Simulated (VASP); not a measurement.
A run of VASP 6.6.1:

Contents of INCAR:

```
ALGO = Normal ; EDIFF = 1E-6
ENCUT = 520 ; GGA = PE
ISIF = 2 ; ISMEAR = 0
ISPIN = 2 ; LASPH = T
LCHARG = F ; LMAXMIX = 4
LORBIT = 11 ; LREAL = F
LWAVE = F ; MAGMOM = 1 1 1 1 1 1 1 0
NBANDS = 55 ; NELM = 150
PREC = Accurate ; SIGMA = 0.1
```

KPOINTS

```
k-points
0
Gamma
  4 4 2
```

The input POSCAR:

```
Sc7As
1.0
    4.4384267347      0.0000000000      0.0000000000
    0.0000000000      4.4384267347      0.0000000000
    0.0000000000      0.0000000000      9.1748867576
Sc As
7 1
Direct
    0.0000000000      0.5000000000      0.7624717298
    0.0000000000      0.0000000000      0.5000000000
    0.5000000000      0.5000000000      0.0000000000
    0.5000000000      0.5000000000      0.5000000000
    0.5000000000      0.0000000000      0.7624717298
    0.0000000000      0.5000000000      0.2375282702
    0.5000000000      0.0000000000      0.2375282702
    0.0000000000      0.0000000000      0.0000000000
```

Potentials or basis: VASP PAW PBE potentials, release 64 (Sc_sv, As).

Launch:

```console
$ cat potpaw_PBE.64/Sc_sv/POTCAR potpaw_PBE.64/As/POTCAR > POTCAR
$ mpirun -np 1 vasp_std > vasp.out
```

Hardware: 1 thread of Intel Xeon 8481C, on a shared host.

Question: How long does it take, and how much memory?

Answer: Run time: 7.1 min on 1 thread of Intel Xeon 8481C (shared host), peak memory 0.45 GiB. Counts: scf iterations 22, k points 12.
